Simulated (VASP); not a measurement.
B8N7 (a cell with a defect), 15 atoms in the cell. The cell holds a defect, 15 atoms: a = 4.877 Å, b = 4.877 Å, c = 5.045 Å, α = 104.99°, β = 104.99°, γ = 117.71°.  This cell differs from its parent crystal: atoms taken out, atom 10 moved 0.375 of the way to it and -0.525 Å across, host rigid.

| Quantity | Value |
| --- | --- |
| Program | VASP 6.6.1 |
| Task | single point |
| Functional | LDA |
| Potentials or basis | VASP PAW LDA potentials, release 64 (B, N) |
| Cutoff | 520 eV |
| k mesh | 6 × 6 × 6 |
| Occupations | gaussian, width 0.05 eV |
| Spin | no spin polarisation |
| Dipole correction | no |
| Charge | 3 |
| Further INCAR settings | LREAL = Auto; ALGO = Normal; EDIFF = 1e-06; NBANDS = 42; NELECT = 56.0 |

Potentials or basis: VASP PAW LDA potentials, release 64 (B, N).

Command:

```bash
$ cat potpaw_LDA.64/B/POTCAR potpaw_LDA.64/N/POTCAR > POTCAR
$ mpirun -np 1 vasp_std > vasp.out
```

Hardware: 1 thread of Intel(R) Xeon(R) Platinum 8259CL CPU @ 2.50GHz (Skylake/Cascade Lake), with other jobs on the host.

Problem. How long does it take, and how much memory?

Solution. Wall time 14 min on 1 thread of Intel(R) Xeon(R) Platinum 8259CL CPU @ 2.50GHz (Skylake/Cascade Lake), with other jobs on the host, peak memory 0.36 GiB. Counts: scf iterations 15, k points 112.
